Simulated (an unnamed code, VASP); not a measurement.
**Two plane-wave programs on ZnO**

```
Zn O
1.0
     3.10667    0.00000    0.00000
    -1.55333    2.69045    0.00000
     0.00000    0.00000    5.41323
Zn O
2 2
Direct
  0.33333 0.66667 0.01128
  0.66667 0.33333 0.51128
  0.33333 0.66667 0.37082
  0.66667 0.33333 0.87082
```

Change from the starting cell: band edges of the strained film's bulk.

Alike in both runs: task single point; functional r2SCAN; k mesh 9 × 9 × 5; occupations gaussian, width 0.02 eV; no spin polarisation.

|  | VASP | unnamed code |
| --- | --- | --- |
| version | VASP 6.6.1 | unnamed code |
| potentials or method | VASP PAW PBE potentials, release 64 (Zn, O_h) | scalar-relativistic, plane waves, PAW |
| plane-wave cutoff (eV) | 1480 | 500 |
| valence electrons in the cell | 36 | 36 |

The unnamed code gave:

| Item | Value |
| --- | --- |
| gap on the k mesh at the Fermi level (eV) | 1.17 |
| least direct gap on the mesh (eV) | 1.17 |
| pressure (GPa) | 6.2 |
| traceless stress, the component that is largest in VASP (GPa) | -6.21 |
| rms of the force components (eV/Å) | 0.001 |

Task: What did VASP give for the same quantities?

Result: gap on the k mesh at the Fermi level (eV): 1.17; least direct gap on the mesh (eV): 1.17; pressure (GPa): 7.3; traceless stress, the component that is largest in VASP (GPa): -6.20; rms of the force components (eV/Å): 0.009.

VASP's potentials were made for PBE, not for r2SCAN. Atom by atom the forces differ by 0.010 eV/Å (rms over components). The functional is the same, so the differences come from potentials, cutoffs and numerics.

Time and hardware:

- unnamed code: 3.6 s of wall time on 2 threads of an Intel Xeon 6975P-C (Granite Rapids), started by `dft run input.yaml --threads 2 --pin off --max-ram 5120MiB --backend cpu --events-out ev --progress --plain --runs-dir out`.

Each time is that of a single run on a host shared with other jobs, which can slow it. A run may also have computed things that aren't shown. The unnamed code was a development build. These times show the scale of the cost.
